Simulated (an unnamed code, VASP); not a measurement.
**HfN in VASP and in the unnamed code**

```
CELL_PARAMETERS angstrom
0.00000 2.25900 2.25900
2.25900 0.00000 2.25900
2.25900 2.25900 0.00000
ATOMIC_POSITIONS crystal
Hf 0.00000 0.00000 0.00000
N 0.46087 0.50000 0.50000
```

Change from the starting cell: all N atoms moved +0.125 Å, as atom 2 towards its neighbour atom 2 (N) at 3.195 Å.

Alike in both runs: task single point; functional r2SCAN; k mesh 18 × 18 × 18; occupations gaussian, width 0.15 eV; no spin polarisation.

```csv
,VASP,unnamed code
version,VASP 6.6.1,unnamed code
potentials or method,"VASP PAW PBE potentials, release 64 (Hf_pv, N)","scalar-relativistic, plane waves, PAW"
plane-wave cutoff (eV),520,500
valence electrons in the cell,15,31
```

The unnamed code gave:

```
gap on the k mesh at the Fermi level (eV)                     : none
pressure (GPa)                                                : 3.5
traceless stress, the component that is largest in VASP (GPa) : -1.98
rms of the force components (eV/Å)                            : 0.841
```

What did VASP give for the same quantities?

gap on the k mesh at the Fermi level (eV): none; pressure (GPa): 0.9; traceless stress, the component that is largest in VASP (GPa): -1.98; rms of the force components (eV/Å): 0.836.

VASP's potentials were made for PBE, not for r2SCAN. Atom by atom the forces differ by 0.004 eV/Å (rms over components). A gap of «none» marks a metal or a gap that the smearing closes. VASP's potentials hold 15 valence electrons a cell and the unnamed code's 31, so a difference there can come from the potentials and not from the codes.

Neither program's run includes spin-orbit coupling.

Cost of the runs:

- unnamed code: 114 s of wall time on 1 thread of an Intel Xeon at 2.5 GHz (Skylake/Cascade Lake), started by `dft run input.yaml --threads 1 --pin off --max-ram 2560MiB --backend cpu --events-out ev --progress --plain --runs-dir out`.

Each run was timed once on a host shared with other jobs, which can slow it. A time includes anything else that the run computed. The unnamed code was a development build.
